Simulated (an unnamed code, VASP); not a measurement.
One calculation of TaTe, two programs

POSCAR

```
TaTe
1.0
    3.4200900000      0.0000000000      0.0000000000
    0.0000000000      3.4200900000      0.0000000000
    0.0000000000      0.0000000000      3.4200900000
Ta Te
1 1
Direct
    0.5000000000      0.5000000000      0.5000000000
    0.0000000000      0.0000000000      0.0000000000
```

File INCAR.step1:

```
SYSTEM = TaTe
PREC = Accurate
ENCUT = 520
EDIFF = 1E-5
ISMEAR = -1
SIGMA = 0.05
LREAL = .False.
LASPH = .True.
NELM = 100
ALGO = Normal
ISIF = 2
LWAVE = .True.
LCHARG = .False.
NBANDS = 16
GGA = PE
```

File INCAR.step2:

```
SYSTEM = TaTe
PREC = Accurate
ENCUT = 520
EDIFF = 1E-6
ISMEAR = -1
SIGMA = 0.05
LREAL = .False.
LASPH = .True.
NELM = 100
ALGO = Normal
ISIF = 2
LWAVE = .False.
LCHARG = .False.
GGA = PE
LHFCALC = .True.
HFSCREEN = 0.2079
PRECFOCK = Normal
NBANDS = 16
ISTART = 1
```

KPOINTS

```
Automatic mesh
0
Gamma
  4 4 4
  0 0 0
```

The input input.yaml:

```yaml
crystal:
  lattice:
    - [3.42009, 0.0, 0.0]
    - [0.0, 3.42009, 0.0]
    - [0.0, 0.0, 3.42009]
  atoms:
    - { symbol: Ta, position: [0.5, 0.5, 0.5] }
    - { symbol: Te, position: [0.0, 0.0, 0.0] }
hamiltonian:
  xc: hse06
  pseudopotentials: { kind: paw }
kpoints:
  mp_grid: { grid: [4, 4, 4] }
scf:
  occupations: { method: fermi_dirac, width: 0.05 }
output:
  forces: true
  stress: true
  eigenvalues: true
```

Alike in both runs: task single point; functional HSE06; k mesh 4 × 4 × 4; occupations fermi-dirac, width 0.05 eV; no spin polarisation.

```csv
,VASP,unnamed code
version,VASP 6.6.1,unnamed code
potentials or method,"VASP PAW PBE potentials, release 64 (Ta_pv, Te)",unnamed-code PAW
plane-wave cutoff (eV),520,420
valence electrons in the cell,17,29
```

|  | VASP | unnamed code | unnamed code less VASP |
| --- | --- | --- | --- |
| gap on the k mesh at the Fermi level (eV) | none | none | - |
| pressure (GPa) | -5.1 | -4.2 | +0.88 |

A gap of «none» marks a metal or a gap that the smearing closes. VASP's potentials hold 17 valence electrons a cell and the unnamed code's 29, so a difference there can come from the potentials and not from the codes.

The k mesh is coarse, so the values compare programs but aren't converged. Neither program's run includes spin-orbit coupling.

How long it took:

- unnamed code: 10 s of wall time on 2 threads of an Intel Xeon at 2.7 GHz, started by `dft run input.yaml --threads 2 --pin off --max-ram 5632MiB --backend cpu --events-out ev --progress --plain --runs-dir out`.

Each run was timed once on a host shared with other jobs, which can slow it. A time includes anything else that the run computed. The unnamed code was a development build.
